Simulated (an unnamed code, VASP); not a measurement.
**C in VASP and in the unnamed code**

File INCAR:

```
PREC = Accurate
ENCUT = 520
EDIFF = 1E-6
ISMEAR = 0
SIGMA = 0.03
LREAL = F
LASPH = T
NELM = 100
ALGO = Normal
ISIF = 2
LWAVE = F
LCHARG = F
GGA = PE
IVDW = 12
NBANDS = 11
```

KPOINTS

```
Automatic mesh
0
Gamma
  16 16 16
```

POSCAR

```
C
1.0
    0.0000000000      2.1621849493      3.4425960629
    1.2490042705      0.0000000000      3.4425960629
    1.2490042705      2.1621849493      0.0000000000
C
2
Direct
    0.1754825005      0.8245174995      0.1754825005
    0.8245174995      0.1754825005      0.8245174995
```

Input for the unnamed code:

```yaml
crystal:
  lattice:
    - [0.0, 2.1621849493, 3.4425960629]
    - [1.2490042705, 0.0, 3.4425960629]
    - [1.2490042705, 2.1621849493, 0.0]
  atoms:
    - { symbol: C, position: [0.1754825005, 0.8245174995, 0.1754825005] }
    - { symbol: C, position: [0.8245174995, 0.1754825005, 0.8245174995] }
basis:
  ecutwfc: 520.0
kpoints:
  mp_grid: { grid: [16, 16, 16] }
hamiltonian:
  xc: pbe
  pseudopotentials: { kind: paw, paw: { folder: soft_1 } }
  dispersion: d3bj
scf:
  occupations: { method: gaussian, width: 0.03 }
output:
  forces: true
  stress: true
  eigenvalues: true
```

Alike in both runs: task single point; functional PBE; dispersion D3(BJ); k mesh 16 × 16 × 16; occupations gaussian, width 0.03 eV; no spin polarisation.

|  | VASP | unnamed code |
| --- | --- | --- |
| version | VASP 6.6.1 | unnamed code |
| potentials or method | VASP PAW PBE potentials, release 64 (C) | scalar-relativistic, plane waves, PAW |
| plane-wave cutoff (eV) | 520 | 520 |
| valence electrons in the cell | 8 | 8 |

|  | VASP | unnamed code | unnamed code less VASP |
| --- | --- | --- | --- |
| gap on the k mesh at the Fermi level (eV) | none | none | - |
| least direct gap on the mesh (eV) | 0.00 | 0.00 | 0.000 |
| pressure (GPa) | -8.0 | -8.4 | -0.37 |
| traceless stress, the component that is largest in VASP (GPa) | -8.73 | -8.80 | -0.069 |
| rms of the force components (eV/Å) | 1.947 | 1.941 | -0.0060 |

Atom by atom the forces differ by 0.006 eV/Å (rms over components). A gap of «none» marks a metal or a gap that the smearing closes.

A gap of «none» marks a metal or a gap under the smearing width.

How long it took:

- unnamed code: 2.9 s of wall time on 1 thread of an AMD EPYC 9R45 (Zen 5), started by `dft run input.yaml --threads 1 --pin off --max-ram 2048MiB --backend cpu --events-out ev --progress --plain --runs-dir out`.

Each run was timed once on a shared host, so it is rough. A time includes anything else that the run computed. The unnamed code was a development build.
